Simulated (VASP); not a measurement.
# LiW16 (a cell with a defect) in VASP: single point with PBEsol

Aim: the single point of LiW16 (a cell with a defect) with PBEsol.

Everything below comes from runs of VASP 6.6.1. Logs are shortened: lines on timing, memory, paths and dates and some standing lists are left out, and cuts for length are marked.

**1. The cell of the first run**

The cell holds a defect, 17 atoms: a = 6.320 Å, b = 6.320 Å, c = 6.320 Å, α = 90.00°, β = 90.00°, γ = 90.00°.

**2. Single point, PBEsol**

Contents of INCAR:

```
SYSTEM = LiW16
PREC     = Accurate       ! precision mode
ENCUT    = 520            ! plane-wave cutoff, eV
EDIFF    = 1E-7           ! SCF threshold, eV
ISMEAR   = -1             ! smearing method
SIGMA    = 0.15           ! smearing width, eV
LREAL    = Auto         
LASPH    = .True.         ! aspherical terms in the spheres
NELM     = 100            ! most SCF steps
ALGO     = Normal         ! electronic algorithm
ISIF     = 2              ! what is computed and relaxed
LWAVE    = .False.        ! write WAVECAR
LCHARG   = .False.        ! write CHGCAR
GGA      = PS             ! functional
NBANDS   = 128            ! bands
```

Contents of KPOINTS:

```
Automatic mesh
0
Gamma
  2 2 2
  0 0 0
```

Contents of POSCAR:

```
LiW16
1.0
    6.3200000000      0.0000000000      0.0000000000
    0.0000000000      6.3200000000      0.0000000000
    0.0000000000      0.0000000000      6.3200000000
W Li
16 1
Direct
    0.0045886076      0.0100316456      0.0052848101
    0.4886708861     -0.0079588608      0.0080537975
   -0.0092088608      0.5005379747      0.0063924051
    0.0406329114      0.0579746835      0.4831329114
    0.2806012658      0.2551265823      0.2549208861
    0.5018670886      0.4808227848      0.0048734177
    0.5179905063      0.0003481013      0.4833860759
    0.7389082278      0.2251107595      0.2285917722
    0.0341772152      0.4557278481      0.4419303797
    0.2507436709      0.7551582278      0.2362974684
    0.2663449367      0.2502531646      0.7739240506
    0.5290506329      0.4883702532      0.5180221519
    0.7168829114      0.7449050633      0.1995253165
    0.7805696203      0.2543987342      0.7855696203
    0.2640981013      0.7465348101      0.7531487342
    0.7572468354      0.7792088608      0.7669145570
   -0.0797784810      0.7536075949      0.4601582278
```

Potentials or basis: VASP PAW PBE potentials, release 64 (W_sv, Li_sv).

On the command line:

```
> cat potpaw_PBE.64/W_sv/POTCAR potpaw_PBE.64/Li_sv/POTCAR > POTCAR
> mpirun -np 1 vasp_std > vasp.out
```

OUTCAR:

```text
SYSTEM = LiW16
   PREC = Accurate
   ENCUT = 520
   EDIFF = 1E-7
   ISMEAR = -1
   LREAL = Auto
   LASPH = .True.
   NELM = 100
   ISIF = 2
   GGA = PS

 ion  position               nearest neighbor table
   1  0.005  0.010  0.005-  14 2.51   8 2.58  16 2.62  10 2.67  11 2.68  13 2.76   5 2.82  15 2.83
                             4 3.04   2 3.06   3 3.10   3 3.22   2 3.26   4 3.32
   2  0.489  0.992  0.008-  13 2.45  10 2.57   8 2.57  11 2.61   5 2.63  16 2.65  15 2.65  14 2.85
                             7 3.01   1 3.06   6 3.09   6 3.23   1 3.26   7 3.32
   3  0.991  0.501  0.006-  14 2.48  13 2.62  10 2.72   8 2.75  16 2.75  11 2.77   9 2.78  15 2.82
                             5 2.87   6 3.09   1 3.10   1 3.22   6 3.23
   4  0.041  0.058  0.483-  17 2.07   5 2.44   9 2.53  11 2.62   8 2.71  10 2.80  14 2.81  15 2.96
                             7 3.04   1 3.04  16 3.09   1 3.32   7 3.32  13 3.36
   5  0.281  0.255  0.255-   9 2.33   4 2.44   6 2.55   2 2.63   7 2.63  12 2.72   1 2.82   3 2.87
                             8 2.91  11 3.04  10 3.17  10 3.17  11 3.28   8 3.43
   6  0.502  0.481  0.005-  13 2.48  11 2.54   5 2.55   8 2.62  14 2.66  15 2.76  10 2.77  16 2.90
                            12 3.08   2 3.09   3 3.09   2 3.23   3 3.23  12 3.25
   7  0.518  0.000  0.483-   8 2.56   5 2.63  13 2.72  16 2.73  10 2.77  15 2.84  11 2.90  17 2.99
                            14 3.00   2 3.01   4 3.04  12 3.09  12 3.24   2 3.32   4 3.32
   8  0.739  0.225  0.229-   7 2.56   2 2.57   1 2.58   6 2.62   4 2.71   9 2.72   3 2.75  12 2.81
                            14 2.82   5 2.91  13 3.04  13 3.29   5 3.43
   9  0.034  0.456  0.442-  17 2.02   5 2.33   4 2.53  10 2.67   8 2.72   3 2.78  11 2.87  14 2.98
                            15 3.06  13 3.12  12 3.17  12 3.24  16 3.39
  10  0.251  0.755  0.236-  17 2.52   2 2.57   9 2.67   1 2.67   3 2.72   6 2.77   7 2.77   4 2.80
                            13 2.96  12 3.02  15 3.06   5 3.17   5 3.17  15 3.27  13 3.38
  11  0.266  0.250  0.774-   6 2.54   2 2.61   4 2.62   1 2.68  12 2.76   3 2.77   9 2.87   7 2.90
                             5 3.04  14 3.07  15 3.14  15 3.19  14 3.25   5 3.28
  12  0.529  0.488  0.518-   5 2.72  14 2.75  11 2.76  15 2.77   8 2.81  16 2.82  13 2.84  17 3.01
                            10 3.02   6 3.08   7 3.09   9 3.17   9 3.24   7 3.24   6 3.25
  13  0.717  0.745  0.200-  17 2.09   2 2.45   6 2.48   3 2.62   7 2.72  16 2.75   1 2.76  12 2.84
                            10 2.96   8 3.04   9 3.12   8 3.29   4 3.36  10 3.38
  14  0.781  0.254  0.786-   3 2.48   1 2.51   6 2.66  12 2.75   4 2.81   8 2.82   2 2.85   9 2.98
                             7 3.00  16 3.01  11 3.07  11 3.25  16 3.32
  15  0.264  0.747  0.753-   2 2.65   6 2.76  12 2.77   3 2.82   1 2.83   7 2.84  17 2.86   4 2.96
                            10 3.06   9 3.06  16 3.12  11 3.14  11 3.19  16 3.21  10 3.27
  16  0.757  0.779  0.767-  17 2.20   1 2.62   2 2.65   7 2.73   3 2.75  13 2.75  12 2.82   6 2.90
                            14 3.01   4 3.09  15 3.12  15 3.21  14 3.32   9 3.39
  17  0.920  0.754  0.460-   9 2.02   4 2.07  13 2.09  16 2.20  10 2.52  15 2.86   7 2.99  12 3.01

  LATTYP: Found a simple cubic cell.
 ALAT       =     6.3200000000

  Lattice vectors:

 A1 = (   6.3200000000,   0.0000000000,   0.0000000000)
 A2 = (   0.0000000000,   6.3200000000,   0.0000000000)
[... 161 lines left out ...]
     AMIX_MAG =   1.60;   BMIX_MAG =  1.00
  volume/ion in A,a.u.               =      14.85       100.21
  Fermi-wavevector in a.u.,A,eV,Ry     =   1.580155  2.986060 33.972251  2.496890
  Thomas-Fermi vector in A             =   2.680426
   LORBIT       =      0    0 simple, 1 ext, 2 COOP (PROOUT), +10 PAW based schemes
   GGA     = PS    functional components
   LHFCALC =     F    Hartree Fock is set to
   AEXX    =    0.0000 exact exchange contribution
   IVDW    =     0    specifies the selected vdW correction
   LEPSILON=     F    determine dielectric tensor
   LRPA    =     F    only Hartree local field effects (RPA)
 non-spin polarized calculation
  energy-cutoff  :      520.00
  volume of cell :      252.44
 maximum number of plane-waves:      6859
 NGX is ok and might be reduce to    48

 number of electron     227.0000005 magnetization

 Free energy of the ion-electron system (eV)
  ---------------------------------------------------
  ext. energy  EPLUGINS =         0.00000000
  ---------------------------------------------------
  free energy    TOTEN  =      -212.48372998 eV

  energy without entropy =     -211.82561747  energy(sigma->0) =     -212.15467373

 E-fermi :  11.4094     XC(G=0): -13.8033

 val. band max:       11.4022661125   @ k =   0.5000   0.0000   0.0000
 cond. band min:      11.4105611696   @ k =   0.0000   0.5000   0.0000
 fundamental gap:      0.0082950571
 Fermi energy:        11.4093554985

 k-point     1 :       0.0000    0.0000    0.0000
  band No.  band energies     occupation
      1     -62.5221      2.00000
      2     -62.4592      2.00000
      3     -62.4305      2.00000
      4     -62.3994      2.00000
      5     -62.3822      2.00000
      6     -62.3661      2.00000
[... 1013 lines left out ...]
    124      13.5261      0.00000
    125      13.6074      0.00000
 [bands above 125 left out]

------------------------ aborting loop because EDIFF is reached ----------------------------------------

  FORCE on cell =-STRESS in cart. coord.  units (eV):
  Direction    XX          YY          ZZ          XY          YZ          ZX
  --------------------------------------------------------------------------------------
  -------------------------------------------------------------------------------------
  Total       24.7091064     33.8794003     33.0495116     -0.2184948      1.9748338     -0.7447812
  in kB      156.8253941    215.0280232    209.7608302     -1.3867570     12.5340061     -4.7270267
  external PRESSURE =     193.8714158 kB  Pullay stress =       0.0000000 kB

 VOLUME and BASIS-vectors are now :
 -----------------------------------------------------------------------------
  energy-cutoff  :      520.00
  volume of cell :      252.44
      direct lattice vectors                 reciprocal lattice vectors
     6.320000000  0.000000000  0.000000000     0.158227848  0.000000000  0.000000000
     0.000000000  6.320000000  0.000000000     0.000000000  0.158227848  0.000000000
     0.000000000  0.000000000  6.320000000     0.000000000  0.000000000  0.158227848

 POSITION                                       TOTAL-FORCE (eV/Angst)
 -----------------------------------------------------------------------------------
      0.02900      0.06340      0.03340         1.270261     -1.516727     -0.346457
      3.08840      6.26970      0.05090         0.303863      0.749641     -3.139734
      6.26180      3.16340      0.04040         2.389988      1.012594     -1.230877
      0.25680      0.36640      3.05340        -1.684376     -2.061266      2.195319
      1.77340      1.61240      1.61110         1.434769     -0.953696     -2.594536
      3.17180      3.03880      0.03080        -0.465538      1.482101     -1.489122
[... 9 lines left out ...]
      4.78580      4.92460      4.84690        -0.311530     -1.640884     -0.668364
      5.81580      4.76280      2.90820        -0.053824      0.315674      0.916794
 -----------------------------------------------------------------------------------
    total drift:                                0.002731     -0.005328     -0.001066

  FREE ENERGIE OF THE ION-ELECTRON SYSTEM (eV)
  ---------------------------------------------------
  free  energy   TOTEN  =      -212.4837299802 eV

  energy  without entropy=     -211.8256174712  energy(sigma->0) =     -212.15467373
```

It took 17 min on 1 thread of Intel Xeon 8481C, shared host; peak memory 0.43 GiB.

Results:

```yaml
Free_energy: -212.4837 eV
Largest_force: 5.028 eV/Å
Band_gap_on_the_k_mesh: zero (an odd number of electrons rules out a gap without spin polarisation)
```

Forces on the atoms (eV/Å):
```
W    1.270 -1.517 -0.346
W    0.304  0.750 -3.140
W    2.390  1.013 -1.231
W   -1.684 -2.061  2.195
W    1.435 -0.954 -2.595
W   -0.466  1.482 -1.489
W    0.080 -1.057  2.574
W    1.384  2.141  2.707
W   -2.034  1.378  4.387
W    0.131 -0.679  1.435
W    0.021  0.400 -1.594
W   -0.395  1.159 -0.637
W    1.342 -0.378  2.989
W   -2.402 -0.255 -4.108
W   -1.010 -0.097 -1.395
W   -0.312 -1.641 -0.668
Li  -0.054  0.316  0.917
```

Caveat: the k points lie up to 0.50 Å⁻¹ apart, too coarse for converged energies and pressures of a metal; the cutoff is under 1.25 times the usual one of these potentials, so pressure, stress and relaxed cells hold a basis-set (Pulay) error; the PAW data sets were made with another functional, which shifts forces and pressure a little; spin-orbit coupling is left out, which moves the levels of the heavy elements.
